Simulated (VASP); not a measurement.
Set up this calculation in VASP 6.6.1, as the native input.

| Property | Result |
| --- | --- |
| Task | single point |
| Functional | PBE |
| Dispersion | D3(BJ) |
| Potentials or basis | VASP PAW PBE potentials, release 64 (Pb_d) |
| Cutoff | 520 eV |
| k mesh | 6 × 6 × 1 |
| Occupations | gaussian, width 0.1 eV |
| Spin | no spin polarisation |
| Dipole correction | yes |
| Further INCAR settings | ALGO = Normal; EDIFF = 1e-07; NBANDS = 96 |

The structure of Pb lies in POSCAR:

```
Pb
1.0
    7.0141808641      0.0000000000      0.0000000000
   -3.5070904321      6.0744588151      0.0000000000
    0.0000000000      0.0000000000     22.7270546935
Pb
12
Direct
    0.3333333333      0.1666666667      0.3740035880
    0.3333333333      0.6666666667      0.3740035880
    0.8333333333      0.1666666667      0.3740035880
    0.8333333333      0.6666666667      0.3740035880
    0.6666666667      0.3333333333      0.4982974381
    0.6666666667      0.8333333333      0.4982974381
    0.1666666667      0.3333333333      0.4982974381
    0.1666666667      0.8333333333      0.4982974381
    0.0000000000      0.5000000000      0.6226419814
    0.0000000000      0.0000000000      0.6226419814
    0.5000000000      0.5000000000      0.6226419814
    0.5000000000      0.0000000000      0.6226419814
```

One way to write it, as run:

INCAR

```
ALGO = Normal ; DIPOL = 0.5 0.5 0.498
EDIFF = 1E-7 ; ENCUT = 520
GGA = PE ; IDIPOL = 3
ISIF = 2 ; ISMEAR = 0
IVDW = 12 ; LASPH = T
LCHARG = T ; LDIPOL = T
LELF = T ; LREAL = F
LVACPOTAV = T ; LVHAR = T
LWAVE = F ; NBANDS = 96
NELM = 60 ; PREC = Accurate
SIGMA = 0.1
```

KPOINTS

```
k-points
0
Gamma
  6 6 1
```

Potentials or basis: VASP PAW PBE potentials, release 64 (Pb_d).

The run is started by

```bash
$ cat potpaw_PBE.64/Pb_d/POTCAR > POTCAR
$ mpirun -np 1 vasp_std > vasp.out
```

Results of the run:

The band gap on the k mesh is zero (bands 84 and 85 overlap by 1.28 eV) and the dispersion energy per atom is -0.290 eV.

Caveat: spin-orbit coupling is left out, which moves the levels of the heavy elements.

Wall time 37 min on 1 thread of Intel(R) Xeon(R) Platinum 8488C (Sapphire Rapids), on a shared host, peak memory 1.1 GiB.
